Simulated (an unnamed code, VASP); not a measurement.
Ba3B2 in VASP and in the unnamed code

```xyz
5
Lattice="4.6491 0.0000 0.0000 -2.3246 4.0262 0.0000 0.0000 0.0000 8.5367" Properties=species:S:1:pos:R:3 pbc="T T T"
Ba    2.3246    1.3421    1.7379
Ba    2.3246    1.3421    6.7988
Ba    0.0000    0.0000    4.2684
B     0.0000    0.0000    0.0000
B     0.0000    2.6842    4.2684
```

Change from the starting cell: species swapped into the Co3Ge2 type (P-6m2, No. 187).

Alike in both runs: functional PBE; k mesh 12 × 12 × 6; occupations gaussian, width 0.1 eV; no spin polarisation.

The unnamed code relaxed the structure, and its values are those at the end. VASP's run is a single point on that final structure, the one shown.

|  | VASP | unnamed code |
| --- | --- | --- |
| version | VASP 6.6.1 | unnamed code |
| potentials or method | VASP PAW PBE potentials, release 64 (Ba_sv, B) | scalar-relativistic, plane waves, PAW |
| plane-wave cutoff (eV) | 520 | 420 |
| valence electrons in the cell | 36 | 36 |

The unnamed code gave:

```
gap on the k mesh at the Fermi level (eV) : none
pressure (GPa)                            : 0.0
```

Estimate VASP's values.

gap on the k mesh at the Fermi level (eV): none; pressure (GPa): 0.6.

A gap of «none» marks a metal or a gap that the smearing closes. The functional is the same, so the differences come from potentials, cutoffs and numerics.

Neither program's run includes spin-orbit coupling.

Cost of the runs:

|  | VASP | unnamed code |
| --- | --- | --- |
| wall time | not given | 133 s |
| run on | 1 core | 1 thread |
| processor | Intel Xeon 6975P-C (Granite Rapids) | Arm Neoverse V2 |
| launch command | `mpirun -np 1 vasp_std > vasp.out` | `dft run input.yaml --threads 1 --pin off --max-ram 2560MiB --backend cpu --events-out ev --progress --plain --runs-dir out` |

Each run was timed once on a host shared with other jobs, which can slow it. The unnamed code's time covers its whole relaxation, of 4 steps. The unnamed code was a development build. These times show the scale of the cost.
